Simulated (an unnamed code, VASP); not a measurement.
WS2: VASP beside the unnamed code

The input POSCAR:

```
WS2
1.0
    1.7009266017      0.9820304314      5.3113967832
   -1.7009266017      0.9820304314      5.3113967832
    0.0000000000     -1.9640608628      5.3113967832
W S
1 2
Direct
    0.0000000000      0.0000000000      0.0000000000
    0.7503000000      0.7503000000      0.7503000000
    0.5810000000      0.5810000000      0.5810000000
```

The input INCAR.step1:

```
PREC = Accurate
ENCUT = 520
ISMEAR = 0
SIGMA = 0.05
LREAL = False
LASPH = True
NELM = 100
NBANDS = 20
GGA = PE
ALGO = Normal
EDIFF = 1E-4
LWAVE = True
LCHARG = False
```

INCAR.step2

```
PREC = Accurate
ENCUT = 520
EDIFF = 1E-6
ISMEAR = 0
SIGMA = 0.05
LREAL = False
LASPH = True
NELM = 100
ALGO = Normal
ISIF = 2
LWAVE = False
LCHARG = True
METAGGA = R2SCAN
LMIXTAU = True
LELF = True
LVHAR = True
NBANDS = 20
ISTART = 1
```

The input KPOINTS:

```
Automatic mesh
0
Gamma
  12 12 12
```

Input for the unnamed code:

```yaml
crystal:
  lattice:
    - [1.7009266017, 0.9820304314, 5.3113967832]
    - [-1.7009266017, 0.9820304314, 5.3113967832]
    - [0.0, -1.9640608628, 5.3113967832]
  atoms:
    - { symbol: W, position: [0.0, 0.0, 0.0] }
    - { symbol: S, position: [0.7503, 0.7503, 0.7503] }
    - { symbol: S, position: [0.581, 0.581, 0.581] }
basis:
  ecutwfc: 500
kpoints:
  mp_grid: { grid: [12, 12, 12] }
hamiltonian:
  xc: r2scan
scf:
  occupations: { method: gaussian, width: 0.05 }
output:
  forces: true
  stress: true
  eigenvalues: true
```

Alike in both runs: task single point; functional r2SCAN; k mesh 12 × 12 × 12; occupations gaussian, width 0.05 eV; no spin polarisation.

|  | VASP | unnamed code |
| --- | --- | --- |
| version | VASP 6.6.1 | unnamed code |
| potentials or method | VASP PAW PBE potentials, release 64 (W_sv, S) | scalar-relativistic, plane waves, PAW |
| plane-wave cutoff (eV) | 520 | 500 |
| valence electrons in the cell | 26 | 26 |

VASP gave:

- gap on the k mesh at the Fermi level (eV): none
- pressure (GPa): 4.7
- traceless stress, the component that is largest in VASP (GPa): 23.72
- rms of the force components (eV/Å): 1.235

Estimate the unnamed code's values.

gap on the k mesh at the Fermi level (eV): none; pressure (GPa): 4.5; traceless stress, the component that is largest in VASP (GPa): 23.85; rms of the force components (eV/Å): 1.234.

VASP's potentials were made for PBE, not for r2SCAN. Atom by atom the forces differ by 0.001 eV/Å (rms over components). A gap of «none» marks a metal or a gap that the smearing closes.

Spin-orbit coupling is off throughout.

Time and hardware:

|  | VASP | unnamed code |
| --- | --- | --- |
| wall time | not given | 57 s |
| run on | 1 core | 1 thread |
| processor | Intel Xeon 8259CL | Intel Xeon at 2.5 GHz (Skylake/Cascade Lake) |
| launch command | `mpirun -np 1 vasp_std > vasp.out` | `dft run input.yaml --threads 1 --pin off --max-ram 2560MiB --backend cpu --events-out ev --progress --plain --runs-dir out` |

Each time is that of a single run on a host shared with other jobs, which can slow it. A run may also have computed things that aren't shown. The unnamed code was a development build. These times show the scale of the cost.
